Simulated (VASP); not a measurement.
# Al3InH (Pm-3m) in VASP: a series of runs

Al3InH is run at these levels: PBE; tasks: single point, relaxation of cell and atoms.

Program: VASP 6.6.1. These are calculated values, not measurements. Logs are shortened: lines on timing, memory, paths and dates and some standing lists are left out, and cuts for length are marked.

## Step 1: The cell of the first run

Symmetry: Pm-3m, No. 221, cubic system. Conventional cell: a = 4.304 Å, b = 4.304 Å, c = 4.304 Å, α = 90.00°, β = 90.00°, γ = 90.00°. Al (site symmetry 4/mmm) has 2 H at 2.15 Å within 2.8 Å. Within 4.0 Å of In (site symmetry m-3m) lie 12 Al at 3.04 Å and 8 H at 3.73 Å. Within 2.8 Å of H (site symmetry m-3m) lie 6 Al at 2.15 Å.

The cell was generated, and may not be a known phase.

## Step 2: Single point, PBE

Contents of INCAR:

```
  PREC = Accurate
  ENCUT = 500
  EDIFF = 1E-6
  ISMEAR = 0
  SIGMA = 0.1
  LREAL = False
  LASPH = True
  NELM = 120
  ALGO = Normal
  ISIF = 2
  LWAVE = False
  LCHARG = False
  GGA = PE
  NBANDS = 20
  GGA_COMPAT = False
```

Contents of KPOINTS:

```
regular mesh
0
Gamma
  4 4 4
```

Contents of POSCAR:

```
Al3InH
1.0
    4.3039570182      0.0000000000      0.0000000000
    0.0000000000      4.3039570182      0.0000000000
    0.0000000000      0.0000000000      4.3039570182
Al In H
3 1 1
Direct
    0.0000000000      0.5000000000      0.5000000000
    0.5000000000      0.0000000000      0.5000000000
    0.5000000000      0.5000000000      0.0000000000
    0.0000000000      0.0000000000      0.0000000000
    0.5000000000      0.5000000000      0.5000000000
```

Potentials or basis: VASP PAW PBE potentials, release 64 (Al, In_d, H).

Command:

```sh
$ cat potpaw_PBE.64/Al/POTCAR potpaw_PBE.64/In_d/POTCAR potpaw_PBE.64/H/POTCAR > POTCAR
$ mpirun -np 1 vasp_std > vasp.out
```

OUTCAR:

```text
PREC = Accurate
   ENCUT = 500
   EDIFF = 1E-6
   ISMEAR = 0
   LREAL = False
   LASPH = True
   NELM = 120
   ISIF = 2
   GGA = PE

 ion  position               nearest neighbor table
   1  0.000  0.500  0.500-   2 3.04   3 3.04   4 3.04   3 3.04   4 3.04   2 3.04   4 3.04   4 3.04
                             2 3.04   3 3.04   3 3.04   2 3.04
   2  0.500  0.000  0.500-   1 3.04   3 3.04   4 3.04   3 3.04   4 3.04   1 3.04   3 3.04   3 3.04
                             1 3.04   4 3.04   4 3.04   1 3.04
   3  0.500  0.500  0.000-   1 3.04   2 3.04   4 3.04   1 3.04   2 3.04   2 3.04   4 3.04   2 3.04
                             1 3.04   4 3.04   1 3.04   4 3.04
   4  0.000  0.000  0.000-   1 3.04   2 3.04   3 3.04   1 3.04   2 3.04   1 3.04   3 3.04   1 3.04
                             2 3.04   3 3.04   2 3.04   3 3.04
   5  0.500  0.500  0.500-

  LATTYP: Found a simple cubic cell.
 ALAT       =     4.3039570182

  Lattice vectors:

 A1 = (   4.3039570182,   0.0000000000,   0.0000000000)
 A2 = (   0.0000000000,   4.3039570182,   0.0000000000)
 A3 = (   0.0000000000,   0.0000000000,   4.3039570182)

Analysis of symmetry for initial positions (statically):
=====================================================================
 Subroutine PRICEL returns:
 Original cell was already a primitive cell.

 Routine SETGRP: Setting up the symmetry group for a
 simple cubic supercell.

 Subroutine GETGRP returns: Found 48 space group operations
 (whereof 48 operations were pure point group operations)
 out of a pool of 48 trial point group operations.

The static configuration has the point symmetry O_h .

Analysis of symmetry for dynamics (positions and initial velocities):
=====================================================================
 Subroutine PRICEL returns:
 Original cell was already a primitive cell.

 Routine SETGRP: Setting up the symmetry group for a
 simple cubic supercell.

 Subroutine GETGRP returns: Found 48 space group operations
 (whereof 48 operations were pure point group operations)
 out of a pool of 48 trial point group operations.

The dynamic configuration has the point symmetry O_h .

 Subroutine INISYM returns: Found 48 space group operations
 (whereof 48 operations are pure point group operations),
 and found     1 'primitive' translations

----------------------------------------------------------------------------------------

                                     Primitive cell

  volume of cell :      79.7267

  direct lattice vectors                    reciprocal lattice vectors
     4.303957018  0.000000000  0.000000000     0.232344328  0.000000000  0.000000000
     0.000000000  4.303957018  0.000000000     0.000000000  0.232344328  0.000000000
     0.000000000  0.000000000  4.303957018     0.000000000  0.000000000  0.232344328

  length of vectors
     4.303957018  4.303957018  4.303957018     0.232344328  0.232344328  0.232344328

  position of ions in fractional coordinates (direct lattice)
     0.000000000  0.500000000  0.500000000
     0.500000000  0.000000000  0.500000000
     0.500000000  0.500000000  0.000000000
     0.000000000  0.000000000  0.000000000
     0.500000000  0.500000000  0.500000000

  ion indices of the primitive-cell ions
   primitive index   ion index
                 1           1
                 2           2
                 3           3
                 4           4
                 5           5

----------------------------------------------------------------------------------------

 KPOINTS: regular mesh

Automatic generation of k-mesh.
 Grid dimensions read from file:
 generate k-points for:    4    4    4

 Generating k-lattice:

  Cartesian coordinates                     Fractional coordinates (reciprocal lattice)
     0.058086082  0.000000000  0.000000000     0.250000000  0.000000000  0.000000000
     0.000000000  0.058086082  0.000000000     0.000000000  0.250000000  0.000000000
     0.000000000  0.000000000  0.058086082     0.000000000  0.000000000  0.250000000

  Length of vectors
     0.058086082  0.058086082  0.058086082

  Shift w.r.t. Gamma in fractional coordinates (k-lattice)
     0.000000000  0.000000000  0.000000000

 Subroutine IBZKPT returns following result:
 ===========================================

 Found     10 irreducible k-points:

 Following reciprocal coordinates:
            Coordinates               Weight
  0.000000  0.000000  0.000000      1.000000
  0.250000  0.000000  0.000000      6.000000
  0.500000  0.000000  0.000000      3.000000
  0.250000  0.250000  0.000000     12.000000
  0.500000  0.250000  0.000000     12.000000
  0.500000  0.500000  0.000000      3.000000
  0.250000  0.250000  0.250000      8.000000
  0.500000  0.250000  0.250000     12.000000
  0.500000  0.500000  0.250000      6.000000
  0.500000  0.500000  0.500000      1.000000
   k-points           NKPTS =     10   k-points in BZ     NKDIM =     10   number of bands    NBANDS=     20
   number of dos      NEDOS =    301   number of ions     NIONS =      5
   total plane-waves  NPLWV =  32768
   dimension x,y,z NGX =    32 NGY =   32 NGZ =   32
   dimension x,y,z NGXF=    64 NGYF=   64 NGZF=   64
   ions per type =               3   1   1
   NGX,Y,Z   is equivalent  to a cutoff of  12.36, 12.36, 12.36 a.u.
   NGXF,Y,Z  is equivalent  to a cutoff of  24.72, 24.72, 24.72 a.u.
 SYSTEM =  unknown system
   PREC   = accura    normal or accurate (medium, high low for compatibility)
   ISTART =      0    job   : 0-new  1-cont  2-samecut
   ICHARG =      2    charge: 1-file 2-atom 10-const
   ISPIN  =      1    spin polarized calculation?
   LNONCOLLINEAR =      F non collinear calculations
   LSORBIT =      F    spin-orbit coupling
   LASPH  =      T    aspherical Exc in radial PAW
   ENCUT  =  500.0 eV  36.75 Ry    6.06 a.u.   7.85  7.85  7.85*2*pi/ulx,y,z
   NELM   =    120;   NELMIN=  2; NELMDL= -5     # of ELM steps
   EDIFF  = 0.1E-05   stopping-criterion for ELM
   LREAL  =      F    real-space projection
   EDIFFG = 0.1E-04   stopping-criterion for IOM
   NSW    =      0    number of steps for IOM
   IBRION =     -1    ionic relax: 0-MD 1-quasi-New 2-CG
   NFREE  =      0    steps in history (QN), initial steepest desc. (CG)
   ISIF   =      2    stress and relaxation
   ISYM   =      2    0-nonsym 1-usesym 2-fastsym
   POTIM  = 0.5000    time-step for ionic-motion
   TEBEG  =    0.0;   TEEND  =   0.0 temperature during run
   PSTRESS=    0.0 pullay stress
   NELECT =      23.0000    total number of electrons
   NUPDOWN=      -1.0000    fix difference up-down
   EMIN   =  10.00;   EMAX   =-10.00  energy-range for DOS
   EFERMI =   0.00;   METHOD = LEGACY
   ISMEAR =     0;   SIGMA  =   0.10  broadening in eV -4-tet -1-fermi 0-gaus
   EFERMI_NEDOS =   21; number of points for ismear=-14 and -15
   IALGO  =     38    algorithm
   IMIX   =      4    mixing-type and parameters
     AMIX     =   0.40;   BMIX     =  1.00
     AMIX_MAG =   1.60;   BMIX_MAG =  1.00
  volume/ion in A,a.u.               =      15.95       107.60
  Fermi-wavevector in a.u.,A,eV,Ry     =   1.081723  2.044161 15.920521  1.170125
  Thomas-Fermi vector in A             =   2.217747
   LORBIT       =      0    0 simple, 1 ext, 2 COOP (PROOUT), +10 PAW based schemes
   GGA     = PE    functional components
   LHFCALC =     F    Hartree Fock is set to
   AEXX    =    0.0000 exact exchange contribution
   IVDW    =     0    specifies the selected vdW correction
   LEPSILON=     F    determine dielectric tensor
   LRPA    =     F    only Hartree local field effects (RPA)
 non-spin polarized calculation
 Gauss-broadening in eV      SIGMA  =   0.10
  energy-cutoff  :      500.00
  volume of cell :       79.73
 maximum number of plane-waves:      2048
 NGX is ok and might be reduce to    32

 number of electron      22.9999995 magnetization

 Free energy of the ion-electron system (eV)
  ---------------------------------------------------
  ext. energy  EPLUGINS =         0.00000000
  ---------------------------------------------------
  free energy    TOTEN  =       -16.05159101 eV

  energy without entropy =      -16.03421191  energy(sigma->0) =      -16.04290146

 E-fermi :   7.4048     XC(G=0): -10.2282

 val. band max:        7.4009832775   @ k =   0.5000   0.0000   0.0000
 cond. band min:       7.4066656861   @ k =   0.5000   0.2500   0.0000
 fundamental gap:      0.0056824086
 Fermi energy:         7.4047657929

 k-point     1 :       0.0000    0.0000    0.0000
  band No.  band energies     occupation
      1      -7.0672      2.00000
      2      -7.0672      2.00000
      3      -7.0258      2.00000
      4      -7.0258      2.00000
      5      -7.0258      2.00000
      6      -3.4263      2.00000
[... 12 lines left out ...]
     19      12.2308      0.00000
     20      13.2872      0.00000

 k-point     2 :       0.2500    0.0000    0.0000
  band No.  band energies     occupation
      1      -7.0642      2.00000
      2      -7.0432      2.00000
      3      -7.0360      2.00000
      4      -7.0360      2.00000
      5      -7.0248      2.00000
      6      -2.9401      2.00000
[... 12 lines left out ...]
     19      13.6468      0.00000
     20      13.9462      0.00000

 k-point     3 :       0.5000    0.0000    0.0000
  band No.  band energies     occupation
      1      -7.0612      2.00000
      2      -7.0462      2.00000
      3      -7.0462      2.00000
      4      -7.0238      2.00000
      5      -7.0194      2.00000
      6      -1.8530      2.00000
[... 12 lines left out ...]
     19      14.2586      0.00000
     20      14.3003      0.00000

 k-point     4 :       0.2500    0.2500    0.0000
  band No.  band energies     occupation
      1      -7.0533      2.00000
      2      -7.0497      2.00000
      3      -7.0351      2.00000
      4      -7.0344      2.00000
      5      -7.0280      2.00000
      6      -2.4550      2.00000
[... 107 lines left out ...]
 k-point     9 :       0.5000    0.5000    0.2500
  band No.  band energies     occupation
      1      -7.0811      2.00000
      2      -7.0599      2.00000
      3      -7.0599      2.00000
      4      -7.0116      2.00000
      5      -6.9854      2.00000
      6      -0.2914      2.00000
[... 12 lines left out ...]
     19      15.8812      0.00000
     20      16.2231      0.00000

 k-point    10 :       0.5000    0.5000    0.5000
  band No.  band energies     occupation
      1      -7.0764      2.00000
      2      -7.0764      2.00000
      3      -7.0764      2.00000
      4      -6.9849      2.00000
      5      -6.9849      2.00000
      6       0.1581      2.00000
[... 12 lines left out ...]
     19      16.7406      0.00000
     20      17.7860      0.00000

------------------------ aborting loop because EDIFF is reached ----------------------------------------

  FORCE on cell =-STRESS in cart. coord.  units (eV):
  Direction    XX          YY          ZZ          XY          YZ          ZX
  --------------------------------------------------------------------------------------
  -------------------------------------------------------------------------------------
  Total       -0.1235734     -0.1235734     -0.1235734     -0.0000000     -0.0000000      0.0000000
  in kB       -2.4833150     -2.4833150     -2.4833150     -0.0000000     -0.0000000      0.0000000
  external PRESSURE =      -2.4833150 kB  Pullay stress =       0.0000000 kB

 VOLUME and BASIS-vectors are now :
 -----------------------------------------------------------------------------
  energy-cutoff  :      500.00
  volume of cell :       79.73
      direct lattice vectors                 reciprocal lattice vectors
     4.303957018  0.000000000  0.000000000     0.232344328  0.000000000  0.000000000
     0.000000000  4.303957018  0.000000000     0.000000000  0.232344328  0.000000000
     0.000000000  0.000000000  4.303957018     0.000000000  0.000000000  0.232344328

 POSITION                                       TOTAL-FORCE (eV/Angst)
 -----------------------------------------------------------------------------------
      0.00000      2.15198      2.15198         0.000000      0.000000      0.000000
      2.15198      0.00000      2.15198         0.000000      0.000000      0.000000
      2.15198      2.15198      0.00000         0.000000      0.000000      0.000000
      0.00000      0.00000      0.00000         0.000000      0.000000      0.000000
      2.15198      2.15198      2.15198         0.000000      0.000000      0.000000
 -----------------------------------------------------------------------------------
    total drift:                                0.000000      0.000000      0.000000

  FREE ENERGIE OF THE ION-ELECTRON SYSTEM (eV)
  ---------------------------------------------------
  free  energy   TOTEN  =       -16.0515910100 eV

  energy  without entropy=      -16.0342119067  energy(sigma->0) =      -16.04290146
```

Wall time 11 s (1 thread of Intel Xeon (Emerald Rapids), shared host); peak memory 0.18 GiB.

What came out:

```
Free energy            : -16.0516 eV
Pressure               : -0.2 GPa
Band gap on the k mesh : zero (an odd number of electrons rules out a gap without spin polarisation)
```

Caveat: the k points lie up to 0.36 Å⁻¹ apart, too coarse for converged energies and pressures of a metal; spin-orbit coupling is left out, which moves the levels of the heavy elements.

## Step 3: Relaxation of cell and atoms, PBE

This run uses another cell than the first one, of 13.82 Å³/atom.

Contents of INCAR:

```
SYSTEM = Al3InH
PREC = Accurate ; ENCUT = 500
EDIFF = 1E-7 ; ISMEAR = 0
SIGMA = 0.1 ; LREAL = .FALSE.
LASPH = .TRUE. ; NELM = 120
ALGO = Normal ; ISIF = 3
LWAVE = .FALSE. ; LCHARG = .FALSE.
GGA = PE ; IBRION = 2
NSW = 90 ; EDIFFG = -0.04
GGA_COMPAT = .FALSE. ; NELMIN = 4
```

Contents of KPOINTS:

```
regular mesh
0
G
  4 4 4
  0 0 0
```

POSCAR: that of step 2 with these lines changed.

```diff
@@ -2,5 +2,5 @@
 1.0
-    4.3039570182      0.0000000000      0.0000000000
-    0.0000000000      4.3039570182      0.0000000000
-    0.0000000000      0.0000000000      4.3039570182
+    4.1038922700      0.0000000000      0.0000000000
+    0.0000000000      4.1038922700      0.0000000000
+    0.0000000000      0.0000000000      4.1038922700
 Al In H
```

Potentials or basis: VASP PAW PBE potentials, release 64 (Al, In_d, H).

Command:

```sh
$ cat potpaw_PBE.64/Al/POTCAR potpaw_PBE.64/In_d/POTCAR potpaw_PBE.64/H/POTCAR > POTCAR
$ mpirun -np 1 vasp_std > vasp.out
```

Run time: 25 s. Hardware: 1 thread of Intel Xeon 8481C, shared host; peak memory 0.17 GiB.

It converged, with:

- Free energy: -16.0478 eV
- Relaxed volume: 15.73 Å³/atom
- Relaxed cell: a = 4.285 Å, b = 4.285 Å, c = 4.285 Å, α = 90.00°, β = 90.00°, γ = 90.00°
- Space group after relaxing (to 0.1 Å): Pm-3m (No. 221)
- Energy gained by relaxing: 52.1 meV/atom
- Ionic steps: 2
- Pressure after relaxing: 0.1 GPa
- Band gap on the k mesh: zero (an odd number of electrons rules out a gap without spin polarisation)

Step by step:
```tsv
step	energy change (eV)	largest force (eV/Å)	pressure (GPa)	volume (Å³)
1	0.0000	0.0000	10.60	69.12
2	-0.2605	0.0000	0.14	78.67
```

Final structure:
```xyz
5
Lattice="4.2849 0.0000 0.0000 0.0000 4.2849 0.0000 0.0000 0.0000 4.2849" Properties=species:S:1:pos:R:3 pbc="T T T"
Al    0.0000    2.1424    2.1424
Al    2.1424    0.0000    2.1424
Al    2.1424    2.1424    0.0000
In    0.0000    0.0000    0.0000
H     2.1424    2.1424    2.1424
```

Levels at points of the mesh, in eV from the Fermi level:
```
           k point  band 10  band 11  band 12  band 13  band 14  band 15
(0.00, 0.00, 0.00)    -2.71    -1.28    -1.28     4.26     4.59     4.59
(0.50, 0.00, 0.00)    -0.66    -0.60    -0.60     0.01     0.03     1.07
(0.50, 0.50, 0.00)    -0.05     0.66     1.58     1.72     1.72     2.07
(0.50, 0.50, 0.50)    -4.09    -4.01    -4.01    -4.01     6.82     9.40
```

Caveat: the k points lie up to 0.37 Å⁻¹ apart in the final cell, too coarse for converged energies and pressures of a metal; spin-orbit coupling is left out, which moves the levels of the heavy elements.

The gap in the log of VASP goes by the Fermi energy; the results here count the filled bands.